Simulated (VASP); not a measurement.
Te2Pt, 3 atoms in the cell. The cell holds a slab with vacuum, 3 atoms: a = 4.027 Å, b = 4.027 Å, c = 31.438 Å, α = 90.00°, β = 90.00°, γ = 120.00°. 

```yaml
Program: VASP 6.6.1
Task: single point
Functional: PBE
Dispersion: D3(BJ)
Potentials_or_basis: VASP PAW PBE potentials, release 64 (Te, Pt)
Cutoff: 400 eV
k_mesh: 9 × 9 × 1
Occupations: gaussian, width 0.02 eV
Spin: no spin polarisation
Dipole_correction: yes
Further_INCAR_settings: ALGO = Normal; EDIFF = 1e-06; NBANDS = 18; NELMDL = -8
```

Potentials or basis: VASP PAW PBE potentials, release 64 (Te, Pt).

Run with:

```console
$ cat potpaw_PBE.64/Te/POTCAR potpaw_PBE.64/Pt/POTCAR > POTCAR
$ mpirun -np 1 vasp_std > vasp.out
```

Hardware: 1 thread of Intel Xeon 8481C, with other jobs on the host.

Question: Estimate the wall time of this run.

Answer: Wall time 80 s on 1 thread of Intel Xeon 8481C (shared host), peak memory 0.45 GiB. Counts: scf iterations 25, k points 12.
